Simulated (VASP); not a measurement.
# Ru (Fd-3m) in VASP: a series of runs, part 2 of 3

VASP 6.6.1. Earlier steps stand in the parts before.

**3. Electric field gradients, PBE (volume scaled by 0.98)**

Contents of INCAR:

```
SYSTEM = Ru
PREC     = Accurate       ! precision mode
ENCUT    = 520            ! plane-wave cutoff, eV
EDIFF    = 1E-8           ! SCF threshold, eV
ISMEAR   = -1             ! smearing method
SIGMA    = 0.03           ! smearing width, eV
LREAL    = .FALSE.        ! projectors in reciprocal space
LASPH    = .TRUE.         ! aspherical terms in the spheres
NELM     = 80             ! most SCF steps
ALGO     = Normal         ! electronic algorithm
ISIF     = 2              ! what is computed and relaxed
LWAVE    = .FALSE.        ! write WAVECAR
LCHARG   = .FALSE.        ! write CHGCAR
GGA      = PE             ! functional
LEFG     = .TRUE.       
NBANDS   = 21             ! bands
```

Contents of KPOINTS:

```
Automatic mesh
0
G
  10 10 10
  0 0 0
```

Contents of POSCAR:

```
Ru
1.0
    0.0000000000      2.7086831726      2.7086831726
    2.7086831726      0.0000000000      2.7086831726
    2.7086831726      2.7086831726      0.0000000000
Ru
2
Direct
    0.0000000000      0.0000000000      0.0000000000
    0.2500000000      0.2500000000      0.2500000000
```

Potentials or basis: VASP PAW PBE potentials, release 64 (Ru_pv).

Started as:

```sh
$ cat potpaw_PBE.64/Ru_pv/POTCAR > POTCAR
$ mpirun -np 1 vasp_std > vasp.out
```

OUTCAR:

```text
SYSTEM = Ru
   PREC = Accurate
   ENCUT = 520
   EDIFF = 1E-8
   ISMEAR = -1
   LREAL = .FALSE.
   LASPH = .TRUE.
   NELM = 80
   ISIF = 2
   GGA = PE

 ion  position               nearest neighbor table
   1  0.000  0.000  0.000-   2 2.35   2 2.35   2 2.35   2 2.35
   2  0.250  0.250  0.250-   1 2.35   1 2.35   1 2.35   1 2.35

  LATTYP: Found a face centered cubic cell.
 ALAT       =     5.4173663452

  Lattice vectors:

 A1 = (   0.0000000000,   2.7086831726,   2.7086831726)
 A2 = (   2.7086831726,   0.0000000000,   2.7086831726)
 A3 = (   2.7086831726,   2.7086831726,   0.0000000000)

Analysis of symmetry for initial positions (statically):
=====================================================================
 Subroutine PRICEL returns:
 Original cell was already a primitive cell.

 Routine SETGRP: Setting up the symmetry group for a
 face centered cubic supercell.

 Subroutine GETGRP returns: Found 48 space group operations
 (whereof 24 operations were pure point group operations)
 out of a pool of 48 trial point group operations.

The static configuration has the point symmetry T_d .
 The point group associated with its full space group is O_h .

Analysis of symmetry for dynamics (positions and initial velocities):
=====================================================================
 Subroutine PRICEL returns:
 Original cell was already a primitive cell.

 Routine SETGRP: Setting up the symmetry group for a
 face centered cubic supercell.

 Subroutine GETGRP returns: Found 48 space group operations
 (whereof 24 operations were pure point group operations)
 out of a pool of 48 trial point group operations.

The dynamic configuration has the point symmetry T_d .
[... 149 lines left out ...]
 val. band max:        7.2220426461   @ k =   0.2000   0.2000   0.0000
 cond. band min:       7.2952429370   @ k =   0.4000   0.3000   0.0000
 fundamental gap:      0.0732002910
 Fermi energy:         7.2878757428

 k-point     1 :       0.0000    0.0000    0.0000
  band No.  band energies     occupation
      1     -35.9062      2.00000
      2     -35.9062      2.00000
      3     -35.9062      2.00000
      4     -34.9818      2.00000
      5     -34.9818      2.00000
      6     -34.9818      2.00000
[... 565 lines left out ...]
     20      14.2794      0.00000
     21      18.1774      0.00000

 [... further k-points ...]
[... 5 lines left out ...]
  --------------------------------------------------------------------------------------
  -------------------------------------------------------------------------------------
  Total        0.9356239      0.9356239      0.9356239      0.0000000      0.0000000      0.0000000
  in kB       37.7144053     37.7144053     37.7144053      0.0000000      0.0000000      0.0000000
  external PRESSURE =      37.7144053 kB  Pullay stress =       0.0000000 kB

 VOLUME and BASIS-vectors are now :
 -----------------------------------------------------------------------------
  energy-cutoff  :      520.00
  volume of cell :       39.75
      direct lattice vectors                 reciprocal lattice vectors
     0.000000000  2.708683173  2.708683173    -0.184591541  0.184591541  0.184591541
     2.708683173  0.000000000  2.708683173     0.184591541 -0.184591541  0.184591541
     2.708683173  2.708683173  0.000000000     0.184591541  0.184591541 -0.184591541

 POSITION                                       TOTAL-FORCE (eV/Angst)
 -----------------------------------------------------------------------------------
      0.00000      0.00000      0.00000         0.000000     -0.000000      0.000000
      1.35434      1.35434      1.35434        -0.000000      0.000000     -0.000000
 -----------------------------------------------------------------------------------
    total drift:                                0.000000      0.000000      0.000000

  FREE ENERGIE OF THE ION-ELECTRON SYSTEM (eV)
  ---------------------------------------------------
  free  energy   TOTEN  =       -16.0864687743 eV

  energy  without entropy=      -16.0821343290  energy(sigma->0) =      -16.08430155

 Electric field gradients (V/A^2)
---------------------------------------------------------------------
 ion       V_xx      V_yy      V_zz      V_xy      V_xz      V_yz
---------------------------------------------------------------------
   1       0.000    -0.000    -0.000    -0.000    -0.000    -0.000
   2       0.000    -0.000     0.000    -0.000    -0.000    -0.000
---------------------------------------------------------------------

 Electric field gradients after diagonalization (V/A^2)
 (convention: |V_zz| > |V_xx| > |V_yy|)
----------------------------------------------------------------------
 ion       V_xx      V_yy      V_zz     asymmetry (V_yy - V_xx)/ V_zz
----------------------------------------------------------------------
   1       0.000     0.000    -0.001       0.000
   2       0.000     0.000    -0.001       0.000
----------------------------------------------------------------------

           NMR quadrupolar parameters

 Cq : quadrupolar parameter    Cq=e*Q*V_zz/h
 eta: asymmetry parameters     (V_yy - V_xx)/ V_zz
 Q  : nuclear electric quadrupole moment in mb (millibarn)
----------------------------------------------------------------------
 ion       Cq(MHz)       eta       Q (mb)
----------------------------------------------------------------------
   1      -0.000       0.000       1.000
   2      -0.000       0.000       1.000
----------------------------------------------------------------------
```

OSZICAR:

```text
N       E                     dE             d eps       ncg     rms          rms(c)
DAV:   1     0.289445076327E+03    0.28945E+03   -0.17058E+04  1990   0.137E+03
DAV:   2    -0.109067426127E+02   -0.30035E+03   -0.29026E+03  2094   0.419E+02
DAV:   3    -0.165500290734E+02   -0.56433E+01   -0.56032E+01  2224   0.653E+01
DAV:   4    -0.166101848983E+02   -0.60156E-01   -0.60127E-01  2627   0.626E+00
DAV:   5    -0.166113306215E+02   -0.11457E-02   -0.11456E-02  2419   0.619E-01    0.122E+01
DAV:   6    -0.161243065656E+02    0.48702E+00   -0.14077E+00  2074   0.107E+01    0.425E+00
DAV:   7    -0.160936419593E+02    0.30665E-01   -0.55101E-02  2404   0.207E+00    0.169E+00
DAV:   8    -0.160863969151E+02    0.72450E-02   -0.12631E-02  2054   0.925E-01    0.111E-01
DAV:   9    -0.160864267451E+02   -0.29830E-04   -0.25759E-04  2370   0.156E-01    0.469E-02
DAV:  10    -0.160864696418E+02   -0.42897E-04   -0.30634E-05  2189   0.453E-02    0.325E-03
DAV:  11    -0.160864692303E+02    0.41152E-06   -0.10391E-06  2855   0.762E-03    0.176E-03
DAV:  12    -0.160864686426E+02    0.58769E-06   -0.10430E-07  2232   0.257E-03    0.197E-04
DAV:  13    -0.160864687344E+02   -0.91813E-07   -0.22483E-09  1490   0.430E-04    0.963E-05
DAV:  14    -0.160864687770E+02   -0.42613E-07   -0.58602E-10  1482   0.155E-04    0.154E-05
DAV:  15    -0.160864687743E+02    0.27608E-08   -0.10360E-10  1447   0.563E-05
   1 F= -.16086469E+02 E0= -.16084302E+02  d E =-.433445E-02
```

It took 60 s on 1 thread of Intel Xeon 8259CL, shared host; peak memory 0.17 GiB.

Results:

```yaml
Free_energy: -16.0865 eV
Pressure: 3.8 GPa
Band_gap_on_the_k_mesh: zero (band 14 reaches 7.77 eV, above the bottom of band 15 at 6.78 eV)
```

Caveat: the cell differs from its parent crystal (volume scaled by 0.98); without QUAD_EFG the Cq values of the log hold for a quadrupole moment of 1 mb, not for the nuclei.

**4. Electric field gradients, PBE**

This run uses another cell than the first one, of 20.28 Å³/atom, 1.063 times its volume.

Contents of INCAR:

```
PREC = Accurate
ENCUT = 520
EDIFF = 1E-8
ISMEAR = -1
SIGMA = 0.03
LREAL = False
LASPH = True
NELM = 100
ALGO = Normal
ISIF = 2
LWAVE = False
LCHARG = False
GGA = PE
LEFG = True
NBANDS = 21
```

Contents of KPOINTS:

```
Automatic mesh
0
Gamma
  10 10 10
```

Contents of POSCAR:

```
Ru
1.0
    0.0000000000      2.7269856412      2.7269856412
    2.7269856412      0.0000000000      2.7269856412
    2.7269856412      2.7269856412      0.0000000000
Ru
2
Direct
    0.0000000000      0.0000000000      0.0000000000
    0.2500000000      0.2500000000      0.2500000000
```

Potentials or basis: VASP PAW PBE potentials, release 64 (Ru_pv).

Started as:

```sh
$ cat potpaw_PBE.64/Ru_pv/POTCAR > POTCAR
$ mpirun -np 1 vasp_std > vasp.out
```

OUTCAR:

```text
PREC = Accurate
   ENCUT = 520
   EDIFF = 1E-8
   ISMEAR = -1
   LREAL = False
   LASPH = True
   NELM = 100
   ISIF = 2
   GGA = PE

 ion  position               nearest neighbor table
   1  0.000  0.000  0.000-   2 2.36   2 2.36   2 2.36   2 2.36
   2  0.250  0.250  0.250-   1 2.36   1 2.36   1 2.36   1 2.36

  LATTYP: Found a face centered cubic cell.
 ALAT       =     5.4539712824

  Lattice vectors:

 A1 = (   0.0000000000,   2.7269856412,   2.7269856412)
 A2 = (   2.7269856412,   0.0000000000,   2.7269856412)
 A3 = (   2.7269856412,   2.7269856412,   0.0000000000)

Analysis of symmetry for initial positions (statically):
=====================================================================
 Subroutine PRICEL returns:
 Original cell was already a primitive cell.

 Routine SETGRP: Setting up the symmetry group for a
 face centered cubic supercell.

 Subroutine GETGRP returns: Found 48 space group operations
[... 765 lines left out ...]
  volume of cell :       40.56
      direct lattice vectors                 reciprocal lattice vectors
     0.000000000  2.726985641  2.726985641    -0.183352634  0.183352634  0.183352634
     2.726985641  0.000000000  2.726985641     0.183352634 -0.183352634  0.183352634
     2.726985641  2.726985641  0.000000000     0.183352634  0.183352634 -0.183352634

 POSITION                                       TOTAL-FORCE (eV/Angst)
 -----------------------------------------------------------------------------------
      0.00000      0.00000      0.00000        -0.000000     -0.000000     -0.000000
      1.36349      1.36349      1.36349         0.000000      0.000000      0.000000
 -----------------------------------------------------------------------------------
    total drift:                                0.000000     -0.000000      0.000000

  FREE ENERGIE OF THE ION-ELECTRON SYSTEM (eV)
  ---------------------------------------------------
  free  energy   TOTEN  =       -16.0969630126 eV

  energy  without entropy=      -16.0925081226  energy(sigma->0) =      -16.09473557

 Electric field gradients (V/A^2)
---------------------------------------------------------------------
 ion       V_xx      V_yy      V_zz      V_xy      V_xz      V_yz
---------------------------------------------------------------------
   1       0.000    -0.000     0.000     0.000     0.000     0.000
   2       0.000    -0.000    -0.000     0.000     0.000     0.000
---------------------------------------------------------------------

 Electric field gradients after diagonalization (V/A^2)
 (convention: |V_zz| > |V_xx| > |V_yy|)
----------------------------------------------------------------------
 ion       V_xx      V_yy      V_zz     asymmetry (V_yy - V_xx)/ V_zz
----------------------------------------------------------------------
   1      -0.000    -0.000     0.000       0.000
   2      -0.000    -0.000     0.000       0.000
----------------------------------------------------------------------

           NMR quadrupolar parameters

 Cq : quadrupolar parameter    Cq=e*Q*V_zz/h
 eta: asymmetry parameters     (V_yy - V_xx)/ V_zz
 Q  : nuclear electric quadrupole moment in mb (millibarn)
----------------------------------------------------------------------
 ion       Cq(MHz)       eta       Q (mb)
----------------------------------------------------------------------
   1       0.000       0.000       1.000
   2       0.000       0.000       1.000
----------------------------------------------------------------------
```

stdout:

```text
POSCAR found type information on POSCAR Ru
 POSCAR found :  1 types and       2 ions
 scaLAPACK will be used
 LDA part: xc-table for (Slater+PW92), standard interpolation
 POSCAR, INCAR and KPOINTS ok, starting setup
 FFT: planning ... GRIDC
 FFT: planning ... GRID_SOFT
 FFT: planning ... GRID
 WAVECAR not read
 entering main loop
ion   1

ion   2
```

Wall time 73 s (1 thread of Intel Xeon 8259CL, shared host); peak memory 0.18 GiB.

Results:

```yaml
Free_energy: -16.0970 eV
Pressure: 0.3 GPa
Band_gap_on_the_k_mesh: zero (band 14 reaches 7.50 eV, above the bottom of band 15 at 6.53 eV)
```

Levels at points of the mesh, in eV from the Fermi level:
```
           k point  band 10  band 11  band 12  band 13  band 14  band 15  band 16  band 17  band 18  band 19
(0.00, 0.00, 0.00)    -3.19    -3.19    -3.19    -0.47    -0.47    -0.47     1.84     1.84    10.91    10.91
(0.50, 0.00, 0.00)    -3.43    -3.43    -3.19    -0.37     0.22     0.22     1.39     1.39     3.05    10.41
(0.50, 0.50, 0.00)    -3.41    -1.39    -1.39    -1.26    -1.26     1.68     1.68     3.36     3.36     5.20
```

Caveat: without QUAD_EFG the Cq values of the log hold for a quadrupole moment of 1 mb, not for the nuclei.

(Continued in part 3 of 3.)
